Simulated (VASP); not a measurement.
Runs of VASP 6.6.1 on In2SbAs. The structure is that of space group I-42d (No. 122), or close to it. The cells are those of the table. 

```tsv
cell	gap on the mesh (eV)	pressure (GPa)	largest force (eV/Å)
a = 7.679 Å, angles 131.7, 131.7, 70.7°, 8 atoms	0.04	3.0	0.01
a = 7.992 Å, angles 131.7, 131.7, 70.7°, 8 atoms	0.04	(a)	0.02
a = 7.744 Å, angles 131.7, 131.7, 70.7°, 8 atoms	0.04	1.7	0.01
a = 7.916 Å, angles 131.7, 131.7, 70.7°, 8 atoms	0.04	-1.2	0.01
```

Alike in all rows: task single point; level PBE; potentials or basis VASP PAW PBE potentials, release 64 (As, In_d, Sb); no spin polarisation; k mesh 6 × 6 × 6; cutoff (eV) 520; smearing fermi-dirac 0.02 eV.

Task: Fill in the values left out.

Result: (a) -2.1.

Caveats: spin-orbit coupling is left out, which moves the levels of the heavy elements; the cell stands under pressure (at least some runs).

A k mesh can miss the band edges, and the runs leave out spin-orbit coupling on As, In, Sb.

Time and hardware: 4 timed runs behind this (PBE single point; inputs of 8 atoms) took 5.7 to 6.5 min of wall time each, on one MPI rank of Intel Xeon Platinum 8488C (Sapphire Rapids). Launch command: `mpirun -np 1 vasp_std > vasp.out`. The hosts were shared, so the times are rough.
